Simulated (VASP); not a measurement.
A run of VASP 6.6.1:

The input INCAR:

```
PREC = Accurate ; ENCUT = 520
EDIFF = 1E-6 ; ISMEAR = -1
SIGMA = 0.1 ; LREAL = F
LASPH = T ; NELM = 100
ALGO = Normal ; ISIF = 2
LWAVE = F ; LCHARG = F
GGA = CA ; NBANDS = 33
```

Contents of KPOINTS:

```
regular mesh
0
Gamma
  4 4 3
```

POSCAR

```
BiPt
1.0
    4.3150000000      0.0000000000      0.0000000000
   -2.1575000000      3.7369000000      0.0000000000
    0.0000000000      0.0000000000      5.4900000000
Bi Pt
2 2
Direct
    0.3522300000      0.6858200000      0.2511100000
    0.6491960149      0.3053020298      0.7397300000
    0.9974700000      0.9813400000      0.0229800000
    0.9761000000      0.9901900000      0.4734900000
```

Potentials or basis: VASP PAW LDA potentials, release 64 (Bi_d, Pt).

Launch:

```bash
$ cat potpaw_LDA.64/Bi_d/POTCAR potpaw_LDA.64/Pt/POTCAR > POTCAR
$ mpirun -np 1 vasp_std > vasp.out
```

Hardware: 1 thread of Intel(R) Xeon(R) 6975P-C (Granite Rapids), on a shared host.

Estimate the wall time of this run.

It took 22 s on 1 thread of Intel(R) Xeon(R) 6975P-C (Granite Rapids) (shared host), peak memory 0.21 GiB. Counts: scf iterations 13, k points 26.
